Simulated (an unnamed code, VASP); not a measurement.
## Two plane-wave programs on AlRu

File INCAR:

```
SYSTEM = AlRu
PREC = Accurate
ENCUT = 600
EDIFF = 1E-6
ISMEAR = 0
SIGMA = 0.1
LREAL = .False.
LASPH = .True.
NELM = 60
ALGO = Normal
ISIF = 3
LWAVE = .False.
LCHARG = .False.
GGA = PE
IBRION = 2
NSW = 80
EDIFFG = -0.01
```

Contents of KPOINTS:

```
regular mesh
0
Gamma
  14 14 14
  0 0 0
```

The input POSCAR:

```
AlRu
1.0
    3.0016755215      0.0000000000      0.0000000000
    0.0000000000      3.0016755215      0.0000000000
    0.0000000000      0.0000000000      3.0016755215
Al Ru
1 1
Direct
    0.0000000000      0.0000000000      0.0000000000
    0.5000000000      0.5000000000      0.5000000000
```

Input for the unnamed code:

```yaml
crystal:
  lattice:
    - [3.0016755215, 0.0, 0.0]
    - [0.0, 3.0016755215, 0.0]
    - [0.0, 0.0, 3.0016755215]
  atoms:
    - { symbol: Al, position: [0.0, 0.0, 0.0] }
    - { symbol: Ru, position: [0.5, 0.5, 0.5] }
basis:
  ecutwfc: 420
kpoints:
  mp_grid: { grid: [14, 14, 14] }
hamiltonian:
  xc: pbe
scf:
  occupations: { method: gaussian, width: 0.1 }
output:
  forces: true
  stress: true
  eigenvalues: true
relax:
  adjacent_minimum: "off"
  f_tol: 0.01
  max_steps: 60
  cell: { stress_tol: 0.1 }
```

Alike in both runs: task relaxation of cell and atoms; functional PBE; k mesh 14 × 14 × 14; occupations gaussian, width 0.1 eV; no spin polarisation.

|  | VASP | unnamed code |
| --- | --- | --- |
| version | VASP 6.6.1 | unnamed code |
| potentials or method | VASP PAW PBE potentials, release 64 (Al, Ru_pv), cutoff 600 eV | scalar-relativistic, plane waves, PAW |
| valence electrons in the cell | 17 | 19 |

|  | VASP | unnamed code | unnamed code less VASP |
| --- | --- | --- | --- |
| gap on the k mesh at the Fermi level, each at its own relaxed structure (eV) | none | none | - |
| relaxed volume (Å³/atom) | 13.55 | 13.55 | +0.006 |
| relaxed cell length with the largest relative difference (Å) | 3.004 | 3.004 | +0.0004 |

A gap of «none» marks a metal or a gap that the smearing closes. VASP's potentials hold 17 valence electrons a cell and the unnamed code's 19, so a difference there can come from the potentials and not from the codes.
